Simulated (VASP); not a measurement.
# In7P8 (a cell with a defect): single point with r2SCAN

In7P8 (a cell with a defect):

```xyz
15
Lattice="0.0000 5.9032 5.9032 5.9032 0.0000 5.9032 5.9032 5.9032 0.0000" Properties=species:S:1:pos:R:3 pbc="T T T"
P     1.5015    1.4826    1.4777
P     4.4048    4.4223    1.4408
P     4.4419    1.4971    4.4408
P     7.3581    4.3954    4.4142
P     1.5033    4.4470    4.4629
P     4.4468    7.3650    4.4634
P     4.4454    4.3884    7.3764
P     7.3594    7.3731    7.4064
In    8.8175    2.9281    5.8994
In    2.9785    0.0343    2.9872
In    5.8644    8.8352    8.8332
In   11.7799    8.8283    8.8436
In    2.9748    5.8898    2.9349
In    2.9759    2.9312    5.8992
In    5.9369    5.9210    5.8849
```

```json
{
 "Program": "VASP 6.6.1",
 "Task": "single point",
 "Functional": "r2SCAN",
 "Potentials or basis": "VASP PAW PBE potentials, release 64 (P, In_d)",
 "Cutoff": "440 eV",
 "k mesh": "1 × 1 × 1",
 "Occupations": "fermi-dirac, width 0.05 eV",
 "Spin": "collinear spin, zero start",
 "Starting moments": "[0.0, 0.0, 0.0, 0.0, 0.0, 0.0, 0.0, 0.0, 0.0, 0.0, 0.0, 0.0, 0.0, 0.0, 0.0] μB"
}
```

* Pressure: 2.8 GPa
* Largest force: 0.638 eV/Å
* Net moment: 3.00 μB per cell
* Site moments: P +0.39, +0.40, +0.38, +0.01, +0.41 (each value once); In -0.01, -0.02, -0.00 (each value once) μB
* Valence electrons inside the program's atomic spheres: P 2.51, 2.52, 2.58, 2.50, 2.59 (each value once); In 11.49, 11.45, 11.48, 11.46, 11.47 (each value once)

Forces on the atoms (eV/Å):
```
P    0.052  0.050  0.465
P   -0.165 -0.236  0.184
P   -0.206 -0.017 -0.205
P    0.161  0.180 -0.230
P    0.049 -0.412 -0.484
P   -0.230  0.115 -0.356
P   -0.122  0.341  0.093
P    0.293  0.055 -0.136
In   0.210  0.161 -0.080
In  -0.080 -0.441 -0.223
In   0.089  0.267 -0.001
In   0.383  0.178  0.261
In  -0.088  0.015  0.237
In  -0.247  0.165  0.203
In  -0.099 -0.420  0.274
```

Stress tensor (GPa, compression positive):
```
 2.90 -0.21  0.10
-0.21  2.71 -0.14
 0.10 -0.14  2.71
```

Levels at points of the mesh, in eV from the Fermi level:
Spin up:
```tsv
k point	band 64	band 65	band 66	band 67	band 68	band 69	band 70	band 71
(0.00, 0.00, 0.00)	-1.19	-0.54	-0.51	-0.48	0.63	1.24	1.27	1.29
```
Spin down:
```csv
k point,band 61,band 62,band 63,band 64,band 65,band 66,band 67,band 68
"(0.00, 0.00, 0.00)",-1.25,-0.77,-0.72,-0.63,0.47,0.53,0.57,0.84
```

Wall time 5.1 min on 1 thread of Intel(R) Xeon(R) Processor (Emerald Rapids) (shared host), peak memory 0.72 GiB.

Caveat: the k points lie up to 0.92 Å⁻¹ apart, too coarse for converged energies, forces and pressures; the PAW data sets were made with another functional, which shifts forces and pressure a little; spin-orbit coupling is left out, which moves the levels of the heavy elements.
